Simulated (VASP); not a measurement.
# Sb: single point with HSE06

The system is Sb, a slab with vacuum.

```
Sb
1.0
     4.09994    0.00000    0.00000
    -2.04997    3.55066    0.00000
     0.00000    0.00000   23.25000
Sb
2
Direct
  0.00000 0.00000 0.61044
  0.66667 0.33333 0.68083
```

* Program: VASP 6.6.1
* Task: single point
* Functional: HSE06
* Potentials or basis: VASP PAW PBE potentials, release 64 (Sb)
* Cutoff: 400 eV
* k mesh: 6 × 6 × 1
* Occupations: gaussian, width 0.04 eV
* Spin: no spin polarisation

* Largest force: 0.465 eV/Å
* Band gap on the k mesh: 1.81 eV (least direct gap 2.25 eV)

Forces in eV/Å, atoms in the order of the input:
```
Sb   0.000  0.000  0.465
Sb   0.000  0.000 -0.465
```

Levels at points of the mesh, in eV from the valence-band top:
```csv
k point,band 1,band 2,band 3,band 4,band 5,band 6,band 7,band 8,band 9,band 10
"(0.00, 0.00, 0.00)",-12.46,-6.84,-0.63,0.00,0.00,2.25,3.46,3.46,4.84,5.06
"(0.50, 0.00, 0.00)",-10.29,-8.51,-3.23,-1.73,-1.58,2.19,3.04,4.31,5.73,7.47
```

Wall time 8 min on 1 thread of Intel(R) Xeon(R) Processor (Emerald Rapids) (shared host), peak memory 0.48 GiB.

Caveat: the PAW data sets were made with another functional, which shifts forces and pressure a little; spin-orbit coupling is left out, which moves the levels of the heavy elements.
